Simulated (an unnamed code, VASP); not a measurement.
# TiAl6Ni5 in VASP and in the unnamed code

```
Ti Al Ni
1.0
     4.08122    0.00000    0.00000
     0.00000    4.08122    0.00000
     0.00000    0.00000    9.25165
Ti Al Ni
1 6 5
Direct
  0.50000 0.50000 0.50000
  0.00000 0.50000 0.00000
  0.50000 0.00000 0.00000
  0.00000 0.50000 0.31371
  0.50000 0.00000 0.31371
  0.00000 0.50000 0.68629
  0.50000 0.00000 0.68629
  0.50000 0.50000 0.16057
  0.00000 0.00000 0.15303
  0.00000 0.00000 0.50000
  0.50000 0.50000 0.83943
  0.00000 0.00000 0.84697
```

Alike in both runs: task relaxation of cell and atoms; functional PBE; k mesh 10 × 10 × 4; occupations gaussian, width 0.1 eV; no spin polarisation.

```csv
,VASP,unnamed code
version,VASP 6.6.1,unnamed code
potentials or method,"VASP PAW PBE potentials, release 64 (Ti_sv, Al, Ni)","scalar-relativistic, plane waves, PAW"
plane-wave cutoff (eV),600,420
valence electrons in the cell,80,120
```

```csv
,VASP,unnamed code,unnamed code less VASP
"gap on the k mesh at the Fermi level, each at its own relaxed structure (eV)",none,none,-
relaxed volume (Å³/atom),12.84,12.84,0.000
relaxed length of the cell vector where the two differ most in proportion (Å),4.081,4.081,0.0000
```

A gap of «none» marks a metal or a gap that the smearing closes. VASP's potentials hold 80 valence electrons a cell and the unnamed code's 120, so a difference there can come from the potentials and not from the codes.

Noted on VASP's run: the relaxation stopped at its first step, so nothing moved.

Run times:

- unnamed code: 17 s of wall time on 4 threads of an Intel Xeon 6975P-C (Granite Rapids), started by `dft run input.yaml --threads 4 --pin off --max-ram 8192MiB --backend cpu --events-out ev --progress --plain --runs-dir out`.

Each run was timed once on a host shared with other jobs, which can slow it. The unnamed code's time covers its whole relaxation, of 2 steps. The unnamed code was a development build.
